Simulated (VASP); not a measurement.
Here is a VASP 6.6.1 calculation.

The input INCAR:

```
ALGO     = Normal         # electronic algorithm
EDIFF    = 1E-7           # SCF threshold, eV
ENCUT    = 520            # plane-wave cutoff, eV
GGA      = PE             # functional
ISIF     = 2              # what is computed and relaxed
ISMEAR   = -1             # smearing method
LASPH    = T              # aspherical terms in the spheres
LCHARG   = F              # write CHGCAR
LREAL    = F              # projectors in reciprocal space
LWAVE    = F              # write WAVECAR
NBANDS   = 8              # bands
NELM     = 60             # most SCF steps
PREC     = Accurate       # precision mode
SIGMA    = 0.05           # smearing width, eV
```

The input KPOINTS:

```
k-points
0
Gamma
  20 20 20
```

Contents of POSCAR:

```
N
1.0
    0.0000000000      1.5860632642      1.5860632642
    1.5860632642      0.0000000000      1.5860632642
    1.5860632642      1.5860632642      0.0000000000
N
1
Direct
    0.0000000000      0.0000000000      0.0000000000
```

Potentials or basis: VASP PAW PBE potentials, release 64 (N).

Command:

```sh
$ cat potpaw_PBE.64/N/POTCAR > POTCAR
$ mpirun -np 1 vasp_std > vasp.out
```

Task: Estimate the pressure.

Result: -8.0 GPa.

The PBE single point behind this needed 9.4 s on one MPI rank of Intel Xeon Platinum 8488C (Sapphire Rapids). The host was shared, so the time is rough.
